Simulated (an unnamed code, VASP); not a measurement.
## Cr in VASP and in the unnamed code

```
Cr
1.0
     2.31225    0.00000    0.00000
     0.00000    2.31225    0.00000
     0.00000    0.00000    2.31225
Cr
1
Direct
  0.00000 0.00000 0.00000
```

Alike in both runs: task single point; functional LDA; k mesh 15 × 15 × 15; occupations fermi-dirac, width 0.1 eV; no spin polarisation.

|  | VASP | unnamed code |
| --- | --- | --- |
| version | VASP 6.6.1 | unnamed code |
| potentials or method | VASP PAW LDA potentials, release 64 (Cr_pv), cutoff 520 eV | plane waves (420 eV) with PAW, scalar-relativistic |
| valence electrons in the cell | 12 | 14 |

VASP gave:

| Item | Value |
| --- | --- |
| pressure (GPa) | -7.4 |

Task: What did the unnamed code give for the same quantities?

Result: Pressure (GPa): -7.6.

LDA's correlation is that of Perdew and Zunger in VASP and of Perdew and Wang (1992) in the unnamed code. VASP's potentials hold 12 valence electrons a cell and the unnamed code's 14, so a difference there can come from the potentials and not from the codes.

Run times:

|  | VASP | unnamed code |
| --- | --- | --- |
| wall time | not given | 0.91 s |
| run on | 1 core | 2 threads |
| processor | Intel Xeon 8259CL | Intel Xeon Platinum 8375C (Ice Lake) |
| launch command | `mpirun -np 1 vasp_std > vasp.out` | `dft run input.yaml --threads 2 --pin off --max-ram 5120MiB --backend cpu --events-out ev --progress --plain --runs-dir out` |

Each time is that of a single run on a host shared with other jobs, which can slow it. A run may also have computed things that aren't shown. The unnamed code was a development build. These times show the scale of the cost.
